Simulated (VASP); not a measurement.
# WS2 (r.ap) in VASP: single point with PBEsol

Aim: the single point of WS2 (r.ap) with PBEsol.

All numbers are computed with VASP 6.6.1; they aren't measurements. Logs are shortened: lines on timing, memory, paths and dates and some standing lists are left out, and cuts for length are marked.

**1. The cell of the first run**

The cell holds a slab with vacuum, 3 atoms: a = 3.202 Å, b = 3.202 Å, c = 24.540 Å, α = 90.00°, β = 90.00°, γ = 120.00°.

**2. Single point, PBEsol**

File INCAR:

```
ALGO = Normal ; DIPOL = 0.5 0.5 0.371
EDIFF = 1E-6 ; ENCUT = 400
GGA = PS ; GGA_COMPAT = F
IDIPOL = 3 ; ISIF = 2
ISMEAR = 0 ; LASPH = T
LCHARG = F ; LDIPOL = T
LREAL = F ; LWAVE = F
NBANDS = 20 ; NELM = 120
NELMDL = -8 ; PREC = Accurate
SIGMA = 0.04
```

File KPOINTS:

```
k-points
0
Gamma
  12 12 1
```

File POSCAR:

```
WS2
1.0
    3.2015153608      0.0000000000      0.0000000000
   -1.6007576804      2.7725936331      0.0000000000
    0.0000000000      0.0000000000     24.5400000000
S W
2 1
Direct
    0.6666666667      0.3333333333      0.3075467702
    0.6666666667      0.3333333333      0.4340633025
    0.3333333333      0.6666666667      0.3707887750
```

Potentials or basis: VASP PAW PBE potentials, release 64 (S, W_sv).

Started as:

```sh
> cat potpaw_PBE.64/S/POTCAR potpaw_PBE.64/W_sv/POTCAR > POTCAR
> mpirun -np 1 vasp_std > vasp.out
```

OUTCAR:

```text
EDIFF = 1E-6
   ENCUT = 400
   GGA = PS
   ISIF = 2
   ISMEAR = 0
   LASPH = T
   LREAL = F
   NELM = 120
   NELMDL = -8
   PREC = Accurate

 ion  position               nearest neighbor table
   1  0.667  0.333  0.308-   3 2.41   3 2.41   3 2.41
   2  0.667  0.333  0.434-   3 2.41   3 2.41   3 2.41
   3  0.333  0.667  0.371-   1 2.41   1 2.41   1 2.41   2 2.41   2 2.41   2 2.41

  LATTYP: Found a hexagonal cell.
 ALAT       =     3.2015153608
 C/A-ratio  =     7.6651201804

  Lattice vectors:

 A1 = (   3.2015153608,   0.0000000000,   0.0000000000)
 A2 = (  -1.6007576804,   2.7725936331,   0.0000000000)
 A3 = (   0.0000000000,   0.0000000000,  24.5400000000)

Analysis of symmetry for initial positions (statically):
=====================================================================
 Subroutine PRICEL returns:
 Original cell was already a primitive cell.

 Routine SETGRP: Setting up the symmetry group for a
 hexagonal supercell.

 Subroutine GETGRP returns: Found  6 space group operations
 (whereof  6 operations were pure point group operations)
 out of a pool of 24 trial point group operations.

The static configuration has the point symmetry C_3v.

Analysis of symmetry for dynamics (positions and initial velocities):
=====================================================================
 Subroutine PRICEL returns:
 Original cell was already a primitive cell.

 Routine SETGRP: Setting up the symmetry group for a
 hexagonal supercell.

 Subroutine GETGRP returns: Found  6 space group operations
 (whereof  6 operations were pure point group operations)
 out of a pool of 24 trial point group operations.

The dynamic configuration has the point symmetry C_3v.

 Subroutine INISYM returns: Found  6 space group operations
 (whereof  6 operations are pure point group operations),
 and found     1 'primitive' translations

----------------------------------------------------------------------------------------

                                     Primitive cell

  volume of cell :     217.8293

  direct lattice vectors                    reciprocal lattice vectors
     3.201515361  0.000000000  0.000000000     0.312352086  0.180336561  0.000000000
    -1.600757680  2.772593633  0.000000000     0.000000000  0.360673121  0.000000000
     0.000000000  0.000000000 24.540000000     0.000000000  0.000000000  0.040749796

  length of vectors
     3.201515361  3.201515361 24.540000000     0.360673121  0.360673121  0.040749796

  position of ions in fractional coordinates (direct lattice)
     0.666666667  0.333333333  0.307546770
     0.666666667  0.333333333  0.434063303
     0.333333333  0.666666667  0.370788775

  ion indices of the primitive-cell ions
   primitive index   ion index
                 1           1
                 2           2
                 3           3

----------------------------------------------------------------------------------------

 KPOINTS: k-points

Automatic generation of k-mesh.
 Grid dimensions read from file:
 generate k-points for:   12   12    1

 Generating k-lattice:

  Cartesian coordinates                     Fractional coordinates (reciprocal lattice)
     0.026029340  0.015028047  0.000000000     0.083333333 -0.000000000  0.000000000
     0.000000000  0.030056093  0.000000000     0.000000000  0.083333333  0.000000000
     0.000000000  0.000000000  0.040749796     0.000000000  0.000000000  1.000000000

  Length of vectors
     0.030056093  0.030056093  0.040749796

  Shift w.r.t. Gamma in fractional coordinates (k-lattice)
     0.000000000  0.000000000  0.000000000

 Subroutine IBZKPT returns following result:
 ===========================================

 Found     19 irreducible k-points:

 Following reciprocal coordinates:
            Coordinates               Weight
  0.000000  0.000000  0.000000      1.000000
  0.083333  0.000000  0.000000      6.000000
  0.166667  0.000000  0.000000      6.000000
  0.250000  0.000000  0.000000      6.000000
  0.333333  0.000000  0.000000      6.000000
  0.416667  0.000000  0.000000      6.000000
[... 11 lines left out ...]
  0.333333  0.250000  0.000000     12.000000
  0.333333  0.333333  0.000000      2.000000
   k-points           NKPTS =     19   k-points in BZ     NKDIM =     19   number of bands    NBANDS=     20
   number of dos      NEDOS =    301   number of ions     NIONS =      3
   total plane-waves  NPLWV =  92160
   dimension x,y,z NGX =    24 NGY =   24 NGZ =  160
   dimension x,y,z NGXF=    48 NGYF=   48 NGZF=  320
   ions per type =               2   1
   NGX,Y,Z   is equivalent  to a cutoff of  12.46, 12.46, 10.84 a.u.
   NGXF,Y,Z  is equivalent  to a cutoff of  24.93, 24.93, 21.68 a.u.
 SYSTEM =  unknown system
   PREC   = accura    normal or accurate (medium, high low for compatibility)
   ISTART =      0    job   : 0-new  1-cont  2-samecut
   ICHARG =      2    charge: 1-file 2-atom 10-const
   ISPIN  =      1    spin polarized calculation?
   LNONCOLLINEAR =      F non collinear calculations
   LSORBIT =      F    spin-orbit coupling
   LASPH  =      T    aspherical Exc in radial PAW
   ENCUT  =  400.0 eV  29.40 Ry    5.42 a.u.   5.22  5.22 40.02*2*pi/ulx,y,z
   NELM   =    120;   NELMIN=  2; NELMDL= -8     # of ELM steps
   EDIFF  = 0.1E-05   stopping-criterion for ELM
   LREAL  =      F    real-space projection
   EDIFFG = 0.1E-04   stopping-criterion for IOM
   NSW    =      0    number of steps for IOM
   IBRION =     -1    ionic relax: 0-MD 1-quasi-New 2-CG
   NFREE  =      0    steps in history (QN), initial steepest desc. (CG)
   ISIF   =      2    stress and relaxation
   ISYM   =      2    0-nonsym 1-usesym 2-fastsym
   POTIM  = 0.5000    time-step for ionic-motion
   TEBEG  =    0.0;   TEEND  =   0.0 temperature during run
   PSTRESS=    0.0 pullay stress
   NELECT =      26.0000    total number of electrons
   NUPDOWN=      -1.0000    fix difference up-down
   EMIN   =  10.00;   EMAX   =-10.00  energy-range for DOS
   EFERMI =   0.00;   METHOD = LEGACY
   ISMEAR =     0;   SIGMA  =   0.04  broadening in eV -4-tet -1-fermi 0-gaus
   EFERMI_NEDOS =   21; number of points for ismear=-14 and -15
   IALGO  =     38    algorithm
   IMIX   =      4    mixing-type and parameters
     AMIX     =   0.40;   BMIX     =  1.00
     AMIX_MAG =   1.60;   BMIX_MAG =  1.00
  volume/ion in A,a.u.               =      72.61       489.99
  Fermi-wavevector in a.u.,A,eV,Ry     =   0.806047  1.523208  8.839870  0.649712
  Thomas-Fermi vector in A             =   1.914406
   LORBIT       =      0    0 simple, 1 ext, 2 COOP (PROOUT), +10 PAW based schemes
   GGA     = PS    functional components
   LHFCALC =     F    Hartree Fock is set to
   AEXX    =    0.0000 exact exchange contribution
   IVDW    =     0    specifies the selected vdW correction
   LEPSILON=     F    determine dielectric tensor
   LRPA    =     F    only Hartree local field effects (RPA)
 non-spin polarized calculation
 Gauss-broadening in eV      SIGMA  =   0.04
  energy-cutoff  :      400.00
  volume of cell :      217.83
 maximum number of plane-waves:      4000
 NGX is ok and might be reduce to    24
   NGX = 11   NGY = 11   NGZ = 81

 dipolmoment           0.000000      0.000000      0.000007 electrons x Angstroem

 number of electron      26.0000003 magnetization

 dipolmoment           0.000000      0.000000     -0.000020 electrons x Angstroem

 Free energy of the ion-electron system (eV)
  ---------------------------------------------------
  ext. energy  EPLUGINS =         0.00000000
  ---------------------------------------------------
  free energy    TOTEN  =       -25.21836269 eV

  energy without entropy =      -25.21836269  energy(sigma->0) =      -25.21836269

 E-fermi :  -2.2965     XC(G=0):  -3.1443

 val. band max:       -2.6415633127   @ k =   0.0000   0.0000   0.0000
 cond. band min:      -1.0109300273   @ k =   0.3333   0.3333   0.0000
 fundamental gap:      1.6306332854
 Fermi energy:        -2.2965012172

 k-point     1 :       0.0000    0.0000    0.0000
  band No.  band energies     occupation
      1     -76.6863      2.00000
      2     -40.9178      2.00000
      3     -40.7848      2.00000
      4     -40.7848      2.00000
      5     -17.4170      2.00000
      6     -15.7228      2.00000
[... 12 lines left out ...]
     19       2.7895      0.00000
     20       2.8941      0.00000

 k-point     2 :       0.0833    0.0000    0.0000
  band No.  band energies     occupation
      1     -76.6852      2.00000
      2     -40.9139      2.00000
      3     -40.8065      2.00000
      4     -40.7898      2.00000
      5     -17.3039      2.00000
      6     -15.6830      2.00000
[... 12 lines left out ...]
     19       2.9251      0.00000
     20       3.1518      0.00000

 k-point     3 :       0.1667    0.0000    0.0000
  band No.  band energies     occupation
      1     -76.6824      2.00000
      2     -40.9033      2.00000
      3     -40.8653      2.00000
      4     -40.8036      2.00000
      5     -16.9819      2.00000
      6     -15.5701      2.00000
[... 12 lines left out ...]
     19       3.3187      0.00000
     20       3.7421      0.00000

 k-point     4 :       0.2500    0.0000    0.0000
  band No.  band energies     occupation
      1     -76.6785      2.00000
      2     -40.9447      2.00000
      3     -40.8888      2.00000
      4     -40.8223      2.00000
      5     -16.5044      2.00000
      6     -15.4046      2.00000
[... 12 lines left out ...]
     19       3.9303      0.00000
     20       4.3847      0.00000

 k-point     5 :       0.3333    0.0000    0.0000
  band No.  band energies     occupation
      1     -76.6746      2.00000
      2     -41.0230      2.00000
      3     -40.8742      2.00000
      4     -40.8410      2.00000
      5     -15.9658      2.00000
      6     -15.2232      2.00000
[... 12 lines left out ...]
     19       4.5936      0.00000
     20       4.6457      0.00000

 k-point     6 :       0.4167    0.0000    0.0000
  band No.  band energies     occupation
      1     -76.6718      2.00000
      2     -41.0796      2.00000
      3     -40.8635      2.00000
      4     -40.8546      2.00000
      5     -15.5135      2.00000
      6     -15.0777      2.00000
[... 12 lines left out ...]
     19       4.8644      0.00000
     20       4.9874      0.00000

 k-point     7 :       0.5000    0.0000    0.0000
  band No.  band energies     occupation
      1     -76.6708      2.00000
      2     -41.1002      2.00000
      3     -40.8596      2.00000
      4     -40.8595      2.00000
      5     -15.3305      2.00000
      6     -15.0213      2.00000
[... 12 lines left out ...]
     19       4.9500      0.00000
     20       5.2373      0.00000
[... 162 lines left out ...]
 k-point    15 :       0.3333    0.1667    0.0000
  band No.  band energies     occupation
      1     -76.6708      2.00000
      2     -41.0609      2.00000
      3     -40.9002      2.00000
      4     -40.8596      2.00000
      5     -15.3525      2.00000
      6     -15.0024      2.00000
[... 12 lines left out ...]
     19       5.5613      0.00000
     20       5.7946      0.00000

 k-point    16 :       0.4167    0.1667    0.0000
  band No.  band energies     occupation
      1     -76.6699      2.00000
      2     -41.0746      2.00000
      3     -40.9088      2.00000
      4     -40.8562      2.00000
      5     -15.1917      2.00000
      6     -14.9479      2.00000
[... 12 lines left out ...]
     19       5.9087      0.00000
     20       6.4885      0.00000

 k-point    17 :       0.2500    0.2500    0.0000
  band No.  band energies     occupation
      1     -76.6708      2.00000
      2     -41.0423      2.00000
      3     -40.9193      2.00000
      4     -40.8596      2.00000
      5     -15.3596      2.00000
      6     -14.9961      2.00000
[... 12 lines left out ...]
     19       5.3288      0.00000
     20       5.8084      0.00000

 k-point    18 :       0.3333    0.2500    0.0000
  band No.  band energies     occupation
      1     -76.6693      2.00000
      2     -41.0461      2.00000
      3     -40.9510      2.00000
      4     -40.8543      2.00000
      5     -15.1114      2.00000
      6     -14.9030      2.00000
[... 12 lines left out ...]
     19       5.0160      0.00000
     20       6.4305      0.00000

 k-point    19 :       0.3333    0.3333    0.0000
  band No.  band energies     occupation
      1     -76.6688      2.00000
      2     -41.0216      2.00000
      3     -40.9887      2.00000
      4     -40.8523      2.00000
      5     -15.0212      2.00000
      6     -14.8634      2.00000
[... 12 lines left out ...]
     19       4.3141      0.00000
     20       6.6364      0.00000

------------------------ aborting loop because EDIFF is reached ----------------------------------------

 vacuum level on the upper side and lower side of the slab       (xc-potential included)        -0.009        -0.009

  FORCE on cell =-STRESS in cart. coord.  units (eV):
  Direction    XX          YY          ZZ          XY          YZ          ZX
  --------------------------------------------------------------------------------------
  -------------------------------------------------------------------------------------
  Total       -1.7900837     -1.7900837     -0.2981714     -0.0000000      0.0000000      0.0000000
  in kB      -13.1664151    -13.1664151     -2.1931093     -0.0000000      0.0000000      0.0000000
  external PRESSURE =      -9.5086465 kB  Pullay stress =       0.0000000 kB

 VOLUME and BASIS-vectors are now :
 -----------------------------------------------------------------------------
  energy-cutoff  :      400.00
  volume of cell :      217.83
      direct lattice vectors                 reciprocal lattice vectors
     3.201515361  0.000000000  0.000000000     0.312352086  0.180336561  0.000000000
    -1.600757680  2.772593633  0.000000000     0.000000000  0.360673121  0.000000000
     0.000000000  0.000000000 24.540000000     0.000000000  0.000000000  0.040749796

 POSITION                                       TOTAL-FORCE (eV/Angst)
 -----------------------------------------------------------------------------------
      1.60076      0.92420      7.54720        -0.000000      0.000000      0.081318
      1.60076      0.92420     10.65191         0.000000     -0.000000     -0.094134
     -0.00000      1.84840      9.09916        -0.000000     -0.000000      0.012816
 -----------------------------------------------------------------------------------
    total drift:                               -0.000000     -0.000000      0.000015

  FREE ENERGIE OF THE ION-ELECTRON SYSTEM (eV)
  ---------------------------------------------------
  free  energy   TOTEN  =       -25.2183626929 eV

  energy  without entropy=      -25.2183626929  energy(sigma->0) =      -25.21836269

 vacuum level on the upper side and lower side of the slab         3.048         3.049
```

Wall time 2.7 min (1 thread of Intel Xeon 8259CL, shared host); peak memory 0.31 GiB.

Results:

* Free energy: -25.2184 eV
* Largest force: 0.094 eV/Å
* Band gap on the k mesh: 1.63 eV, indirect (least direct gap 1.71 eV)

Forces on the atoms (eV/Å):
```
S    0.000  0.000  0.081
S    0.000  0.000 -0.094
W    0.000  0.000  0.013
```

Caveat: the PAW data sets were made with another functional, which shifts forces and pressure a little; spin-orbit coupling is left out, which moves the levels of the heavy elements.
